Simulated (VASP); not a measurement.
# CuO (C2/c) in VASP: single point with PBE+U

Aim: the single point of CuO with PBE+U.

All numbers are computed with VASP 6.6.1; they aren't measurements. Logs are shortened: lines on timing, memory, paths and dates and some standing lists are left out, and cuts for length are marked.

**1. The cell of the first run**

Symmetry: C2/c, No. 15, monoclinic system. The conventional cell has a = 4.683 Å, b = 3.429 Å, c = 5.130 Å, α = 90.00°, β = 99.31°, γ = 90.00°. Within 2.6 Å of Cu (site symmetry -1) lie 4 O at 1.94 to 1.97 Å. O (site symmetry 2) has 4 Cu at 1.94 to 1.97 Å and 2 O at 2.61 Å within 2.7 Å.

**2. Single point, PBE+U, collinear spin**

Contents of INCAR:

```
SYSTEM = CuO
PREC = Accurate ; ENCUT = 520
EDIFF = 1E-7 ; ISMEAR = -1
SIGMA = 0.1 ; LREAL = .FALSE.
LASPH = .TRUE. ; NELM = 150
ALGO = Normal ; ISIF = 2
LWAVE = .FALSE. ; LCHARG = .TRUE.
ISPIN = 2 ; MAGMOM = 1 1 0 0
LORBIT = 11 ; LMAXMIX = 4
LDAU = .TRUE. ; LDAUTYPE = 2
LDAUL = 2 -1 ; LDAUU = 4.1 0
LDAUJ = 0 0 ; LDAUPRINT = 1
GGA = PE ; LELF = .TRUE.
LVHAR = .TRUE. ; NBANDS = 29
```

Contents of KPOINTS:

```
regular mesh
0
G
  8 8 4
  0 0 0
```

Contents of POSCAR:

```
CuO
1.0
    2.3416000000     -1.7144000000      0.0000000000
    2.3416000000      1.7144000000      0.0000000000
   -0.8297400000      0.0000000000      5.0621500000
Cu O
2 2
Direct
    0.0000000000      0.5000000000      0.0000000000
    0.5000000000      0.0000000000      0.5000000000
    0.5719000000      0.4281000000      0.2500000000
    0.4281000000      0.5719000000      0.7500000000
```

Potentials or basis: VASP PAW PBE potentials, release 64 (Cu, O).

The run is started by

```
$ cat potpaw_PBE.64/Cu/POTCAR potpaw_PBE.64/O/POTCAR > POTCAR
$ mpirun -np 1 vasp_std > vasp.out
```

OUTCAR:

```text
SYSTEM = CuO
   PREC = Accurate
   ENCUT = 520
   EDIFF = 1E-7
   ISMEAR = -1
   LREAL = .FALSE.
   LASPH = .TRUE.
   NELM = 150
   ISIF = 2
   ISPIN = 2
   LORBIT = 11
   GGA = PE

 ion  position               nearest neighbor table
   1  0.000  0.500  0.000-   3 1.94   4 1.94   4 1.97   3 1.97
   2  0.500  0.000  0.500-   4 1.94   3 1.94   4 1.97   3 1.97
   3  0.572  0.428  0.250-   2 1.94   1 1.94   2 1.97   1 1.97
   4  0.428  0.572  0.750-   1 1.94   2 1.94   2 1.97   1 1.97

  LATTYP: Found a base centered monoclinic cell.
 ALAT       =     4.6832000000
 B/A-ratio  =     0.7321489580
 C/A-ratio  =     1.0953409799
 COS(beta)  =    -0.1617521216

  Lattice vectors:

 A1 = (   2.3416000000,  -1.7144000000,   0.0000000000)
 A2 = (   2.3416000000,   1.7144000000,   0.0000000000)
 A3 = (  -0.8297400000,   0.0000000000,   5.0621500000)

Analysis of symmetry for initial positions (statically):
=====================================================================
 Subroutine PRICEL returns:
 Original cell was already a primitive cell.

 Routine SETGRP: Setting up the symmetry group for a
 base centered monoclinic supercell.

 Subroutine GETGRP returns: Found  4 space group operations
 (whereof  2 operations were pure point group operations)
 out of a pool of  4 trial point group operations.

The static configuration has the point symmetry S_2 .
 The point group associated with its full space group is C_2h.

Analysis of symmetry for dynamics (positions and initial velocities):
=====================================================================
 Subroutine PRICEL returns:
 Original cell was already a primitive cell.

 Routine SETGRP: Setting up the symmetry group for a
 base centered monoclinic supercell.

 Subroutine GETGRP returns: Found  4 space group operations
 (whereof  2 operations were pure point group operations)
 out of a pool of  4 trial point group operations.

The dynamic configuration has the point symmetry S_2 .
 The point group associated with its full space group is C_2h.

Analysis of structural, dynamic, and magnetic symmetry:
=====================================================================
 Subroutine PRICEL returns:
[... 215 lines left out ...]
  o =  0.9670  v =  0.0000  0.0000  0.0000  0.0000  0.0000  0.1243 -0.7903  0.3064  0.5075 -0.0922      0.0000  0.0000  0.0000  0.0000  0.0000  0.0000  0.0000  0.0000  0.0000  0.0000
  o =  0.9729  v =  0.1157 -0.7897  0.2736  0.4887 -0.2220  0.0000  0.0000  0.0000  0.0000  0.0000      0.0000  0.0000  0.0000  0.0000  0.0000  0.0000  0.0000  0.0000  0.0000  0.0000
  o =  0.9737  v = -0.0991 -0.0303  0.1560  0.3104  0.9320  0.0000  0.0000  0.0000  0.0000  0.0000      0.0000  0.0000  0.0000  0.0000  0.0000  0.0000  0.0000  0.0000  0.0000  0.0000
  o =  0.9757  v =  0.0000  0.0000  0.0000  0.0000  0.0000 -0.4799  0.1847  0.8412 -0.1232 -0.1130      0.0000  0.0000  0.0000  0.0000  0.0000  0.0000  0.0000  0.0000  0.0000  0.0000
  o =  0.9793  v =  0.4718 -0.1711 -0.8416  0.1453  0.1371  0.0000  0.0000  0.0000  0.0000  0.0000      0.0000  0.0000  0.0000  0.0000  0.0000  0.0000  0.0000  0.0000  0.0000  0.0000
  o =  1.0256  v =  0.0705  0.5692  0.0202  0.7835 -0.2383  0.0000  0.0000  0.0000  0.0000  0.0000      0.0000  0.0000  0.0000  0.0000  0.0000  0.0000  0.0000  0.0000  0.0000  0.0000

 number of electron      34.0000010 magnetization       1.9544975

 Free energy of the ion-electron system (eV)
  ---------------------------------------------------
  ext. energy  EPLUGINS =         0.00000000
  ---------------------------------------------------
  free energy    TOTEN  =       -17.08078274 eV

  energy without entropy =      -17.06691095  energy(sigma->0) =      -17.07384685

 E-fermi :   5.4147     XC(G=0): -11.8404

 val. band max:        5.3787040877   @ k =   0.5000   0.3750   0.0000
 cond. band min:       5.4642250859   @ k =  -0.3750   0.3750   0.0000
 fundamental gap:      0.0855209981
 Fermi energy:         5.4146732231

 spin component 1

 k-point     1 :       0.0000    0.0000    0.0000
  band No.  band energies     occupation
      1     -14.2483      1.00000
      2     -12.8768      1.00000
      3      -2.9011      1.00000
      4      -1.7624      1.00000
      5      -1.3515      1.00000
      6       0.3409      1.00000
[... 1529 lines left out ...]
     28      25.6310      0.00000
     29      26.9206      0.00000

 [... further k-points ...]

------------------------ aborting loop because EDIFF is reached ----------------------------------------

  FORCE on cell =-STRESS in cart. coord.  units (eV):
  Direction    XX          YY          ZZ          XY          YZ          ZX
  --------------------------------------------------------------------------------------
  -------------------------------------------------------------------------------------
  Total        0.9719286      1.5074590      1.5580875      0.0000000      0.0000000      0.3795113
  in kB       38.3137872     59.4245953     61.4203889      0.0000000      0.0000000     14.9604778
  external PRESSURE =      53.0529238 kB  Pullay stress =       0.0000000 kB

 VOLUME and BASIS-vectors are now :
 -----------------------------------------------------------------------------
  energy-cutoff  :      520.00
  volume of cell :       40.64
      direct lattice vectors                 reciprocal lattice vectors
     2.341600000 -1.714400000  0.000000000     0.213529211 -0.291647224  0.034999699
     2.341600000  1.714400000  0.000000000     0.213529211  0.291647224  0.034999699
    -0.829740000  0.000000000  5.062150000     0.000000000  0.000000000  0.197544522

 POSITION                                       TOTAL-FORCE (eV/Angst)
 -----------------------------------------------------------------------------------
      1.17080      0.85720      0.00000         0.000000     -0.000000     -0.000000
      0.75593     -0.85720      2.53107         0.000000      0.000000     -0.000000
      2.13417     -0.24653      1.26554        -0.000000     -0.073699      0.000000
      1.71930      0.24653      3.79661        -0.000000      0.073699     -0.000000
 -----------------------------------------------------------------------------------
    total drift:                                0.000000      0.000000     -0.000000

  FREE ENERGIE OF THE ION-ELECTRON SYSTEM (eV)
  ---------------------------------------------------
  free  energy   TOTEN  =       -17.0807827426 eV

  energy  without entropy=      -17.0669109489  energy(sigma->0) =      -17.07384685

 total charge

# of ion       s       p       d       tot
------------------------------------------
    1        0.380   0.394   9.150   9.923
    2        0.380   0.394   9.150   9.923
    3        1.558   3.440   0.000   4.998
    4        1.558   3.440   0.000   4.998
--------------------------------------------------
tot          3.876   7.668  18.300  29.843

 magnetization (x)

# of ion       s       p       d       tot
------------------------------------------
    1       -0.003   0.003   0.649   0.649
    2       -0.003   0.003   0.649   0.649
    3        0.019   0.270   0.000   0.290
    4        0.019   0.270   0.000   0.290
--------------------------------------------------
tot          0.033   0.547   1.297   1.877
```

OSZICAR:

```text
N       E                     dE             d eps       ncg     rms          rms(c)
DAV:   1     0.301868378586E+03    0.30187E+03   -0.16081E+04 10062   0.190E+03
DAV:   2     0.179700737628E+02   -0.28390E+03   -0.25612E+03  9151   0.377E+02
DAV:   3    -0.198998689053E+02   -0.37870E+02   -0.35417E+02 10160   0.140E+02
DAV:   4    -0.210261626980E+02   -0.11263E+01   -0.11202E+01 10778   0.269E+01
DAV:   5    -0.210449008972E+02   -0.18738E-01   -0.18737E-01 10497   0.336E+00    0.159E+01
DAV:   6    -0.173525563851E+02    0.36923E+01   -0.18616E+01 12695   0.128E+02    0.927E+00
DAV:   7    -0.169824104184E+02    0.37015E+00   -0.47020E+00 12067   0.677E+01    0.280E+00
DAV:   8    -0.170820219065E+02   -0.99611E-01   -0.76081E-01 14076   0.121E+01    0.248E+00
DAV:   9    -0.170711264415E+02    0.10895E-01   -0.80638E-02 12961   0.136E+01    0.101E+00
DAV:  10    -0.170789655658E+02   -0.78391E-02   -0.48206E-02 15468   0.705E+00    0.833E-01
DAV:  11    -0.170802545310E+02   -0.12890E-02   -0.16744E-02 13841   0.511E+00    0.194E-01
DAV:  12    -0.170807105198E+02   -0.45599E-03   -0.28500E-03 13889   0.106E+00    0.526E-02
DAV:  13    -0.170807684537E+02   -0.57934E-04   -0.26280E-04 12258   0.159E-01    0.450E-02
DAV:  14    -0.170807721061E+02   -0.36525E-05   -0.42385E-05 14291   0.120E-01    0.181E-02
DAV:  15    -0.170807815255E+02   -0.94194E-05   -0.10599E-05 14432   0.842E-02    0.846E-03
DAV:  16    -0.170807826736E+02   -0.11481E-05   -0.30213E-06 14977   0.544E-02    0.164E-03
DAV:  17    -0.170807827426E+02   -0.69039E-07   -0.60785E-07 11860   0.847E-03
   1 F= -.17080783E+02 E0= -.17073847E+02  d E =-.138718E-01  mag=     1.9543
```

Wall time 2.3 min (1 thread of AMD EPYC 9R45 (Zen 5), shared host); peak memory 0.23 GiB.

Results:

```yaml
Free_energy: -17.0808 eV
Pressure: 5.3 GPa
Largest_force: 0.074 eV/Å
Net_moment: 1.95 μB per cell
Site_moments: Cu +0.65; O +0.29 μB
Valence_electrons_inside_the_program's_atomic_spheres: Cu 9.92; O 5.00
```

Forces on the atoms (eV/Å):
```
Cu   0.000  0.000  0.000
Cu   0.000  0.000  0.000
O    0.000 -0.074  0.000
O    0.000  0.074  0.000
```

Stress tensor (GPa, compression positive):
```
3.83 0.00 1.50
0.00 5.94 0.00
1.50 0.00 6.14
```

Eigenvalues of the final occupation matrices:
```csv
site,spin,trace,eigenvalues
site 1 d,1,4.91,0.96 0.97 0.97 0.98 1.03
site 1 d,2,4.26,0.40 0.95 0.97 0.97 0.98
site 2 d,1,4.91,0.96 0.97 0.97 0.98 1.03
site 2 d,2,4.26,0.40 0.95 0.97 0.97 0.98
```

Caveat: the cell stands under pressure.
